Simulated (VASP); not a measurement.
Here is a VASP 6.6.1 calculation.

File INCAR:

```
SYSTEM = AlCo3
  ALGO = Fast
  EDIFF = 1E-6
  EDIFFG = -0.01
  ENCUT = 600
  GGA = PS
  IBRION = 2
  ISIF = 3
  ISMEAR = 0
  LASPH = .True.
  LCHARG = .False.
  LREAL = .False.
  LWAVE = .False.
  NELM = 80
  NSW = 80
  PREC = Accurate
  SIGMA = 0.1
```

The input KPOINTS:

```
k-points
0
Gamma
  12 12 12
  0 0 0
```

The input POSCAR:

```
AlCo3
1.0
    3.5749480000      0.0000000000      0.0000000000
    0.0000000000      3.5749480000      0.0000000000
    0.0000000000      0.0000000000      3.5749480000
Al Co
1 3
Direct
    0.0000000000      0.0000000000      0.0000000000
    0.5000000000      0.5000000000      0.0000000000
    0.5000000000      0.0000000000      0.5000000000
    0.0000000000      0.5000000000      0.5000000000
```

Potentials or basis: VASP PAW PBE potentials, release 64 (Al, Co).

Run with:

```bash
$ cat potpaw_PBE.64/Al/POTCAR potpaw_PBE.64/Co/POTCAR > POTCAR
$ mpirun -np 1 vasp_std > vasp.out
```

**Question.** Estimate the band gap on the k mesh.

**Answer.** Zero (bands 15 and 16 overlap by 1.14 eV).

**Question.** Estimate the relaxed volume.

**Answer.** 10.63 Å³/atom.

**Question.** Estimate the relaxed cell.

**Answer.** a = 3.491 Å, b = 3.491 Å, c = 3.491 Å, α = 90.00°, β = 90.00°, γ = 90.00°.

**Question.** Predict the space group after relaxing (to 0.1 Å).

**Answer.** Pm-3m (No. 221).

Final structure:
```
Al Co
1.0
     3.49066    0.00000    0.00000
     0.00000    3.49066    0.00000
     0.00000    0.00000    3.49066
Al Co
1 3
Direct
  0.00000 0.00000 0.00000
  0.50000 0.50000 0.00000
  0.50000 0.00000 0.50000
  0.00000 0.50000 0.50000
```

Caveat: the PAW data sets were made with another functional, which shifts forces and pressure a little; the run has no spin polarisation. Spin polarisation is off, so any magnetic state and its effect on volume and gap are missing.

Run time: the PBEsol cell relaxation behind this (4 atoms in its input) took 2.2 min (wall time) on one MPI rank of Intel Xeon 6975P-C (Granite Rapids). The host was shared, so the time is rough.
